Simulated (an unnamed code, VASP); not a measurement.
# BeTe3 in VASP and in the unnamed code

```
CELL_PARAMETERS angstrom
5.69717 -0.00066 0.00432
0.00117 5.74574 0.00246
0.31596 1.37955 8.08326
ATOMIC_POSITIONS crystal
Be 0.99324 0.99995 0.00052
Be 0.49053 0.49720 0.99950
Te 0.23087 0.77012 0.83024
Te 0.78215 0.31792 0.83052
Te 0.70848 0.73111 0.16947
Te 0.26149 0.17928 0.17243
Te 0.99273 0.42672 0.37800
Te 0.54051 0.07770 0.61931
```

Alike in both runs: task single point; functional PBE; k mesh 6 × 6 × 6; occupations gaussian, width 0.01 eV; no spin polarisation.

```csv
,VASP,unnamed code
version,VASP 6.6.1,unnamed code
potentials or method,"VASP PAW PBE potentials, release 64 (Be, Te)","scalar-relativistic, plane waves, PAW"
plane-wave cutoff (eV),600,420
valence electrons in the cell,40,100
```

VASP gave:

```
gap on the k mesh at the Fermi level (eV) : 0.20
least direct gap on the mesh (eV)         : 0.30
pressure (GPa)                            : 0.1
rms of the force components (eV/Å)        : 0.008
```

Q: What did the unnamed code give for the same quantities?

A: gap on the k mesh at the Fermi level (eV): 0.21; least direct gap on the mesh (eV): 0.31; pressure (GPa): 0.0; rms of the force components (eV/Å): 0.003.

Atom by atom the forces differ by 0.007 eV/Å (rms over components). VASP's potentials hold 40 valence electrons a cell and the unnamed code's 100, so a difference there can come from the potentials and not from the codes. The unnamed code's warnings: k point list ram cut.

Spin-orbit coupling is off throughout.

How long it took:

|  | VASP | unnamed code |
| --- | --- | --- |
| wall time | not given | 8.9 min |
| run on | 1 core | 1 thread |
| processor | Intel Xeon 8259CL | Intel Xeon 6975P-C (Granite Rapids) |
| launch command | `mpirun -np 1 vasp_std > vasp.out` | `dft run input.yaml --threads 1 --pin off --max-ram 2560MiB --backend cpu --events-out ev --progress --plain --runs-dir out` |

Each time is that of a single run on a host shared with other jobs, which can slow it. A time includes anything else that the run computed. The unnamed code was a development build.
